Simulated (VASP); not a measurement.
A run of VASP 6.6.1:

The input POSCAR:

```
AlRu
1.0
    2.9715215427      0.0000000000      0.0000000000
    0.0000000000      2.9715215427      0.0000000000
    0.0000000000      0.0000000000      2.9715215427
Ru Al
1 1
Direct
    0.5000000000      0.5000000000      0.5000000000
    0.0000000000      0.0000000000      0.0000000000
```

Contents of INCAR.step1:

```
SYSTEM = AlRu
PREC     = Accurate       ! precision mode
ENCUT    = 520            ! plane-wave cutoff, eV
EDIFF    = 1E-5           ! SCF threshold, eV
ISMEAR   = -1             ! smearing method
SIGMA    = 0.05           ! smearing width, eV
LREAL    = .False.        ! projectors in reciprocal space
LASPH    = .True.         ! aspherical terms in the spheres
NELM     = 100            ! most SCF steps
ALGO     = Normal         ! electronic algorithm
ISIF     = 2              ! what is computed and relaxed
LWAVE    = .True.         ! write WAVECAR
LCHARG   = .False.        ! write CHGCAR
GGA      = PE             ! functional
NBANDS   = 16             ! bands
```

File INCAR.step2:

```
SYSTEM = AlRu
PREC     = Accurate       ! precision mode
ENCUT    = 520            ! plane-wave cutoff, eV
EDIFF    = 1E-7           ! SCF threshold, eV
ISMEAR   = -1             ! smearing method
SIGMA    = 0.05           ! smearing width, eV
LREAL    = .False.        ! projectors in reciprocal space
LASPH    = .True.         ! aspherical terms in the spheres
NELM     = 100            ! most SCF steps
ALGO     = Normal         ! electronic algorithm
ISIF     = 2              ! what is computed and relaxed
LWAVE    = .False.        ! write WAVECAR
LCHARG   = .False.        ! write CHGCAR
GGA      = PE             ! functional
LHFCALC  = .True.         ! exact exchange
AEXX     = 0.25           ! exact-exchange fraction
PRECFOCK = Normal       
ISTART   = 1            
NBANDS   = 16             ! bands
```

File KPOINTS:

```
regular mesh
0
Gamma
  6 6 6
  0 0 0
```

Potentials or basis: VASP PAW PBE potentials, release 64 (Ru_pv, Al).

Command:

```bash
$ cat potpaw_PBE.64/Ru_pv/POTCAR potpaw_PBE.64/Al/POTCAR > POTCAR
$ cp INCAR.step1 INCAR
$ mpirun -np 1 vasp_std > vasp.out
$ cp INCAR.step2 INCAR
$ mpirun -np 1 vasp_std > vasp.out
```

Hardware: 1 thread of Intel Xeon 8259CL (shared host).

Problem. Estimate the wall time of this run.

Solution. It took 83 min on 1 thread of Intel Xeon 8259CL, with other jobs on the host, peak memory 0.16 GiB. Counts: k points 20.
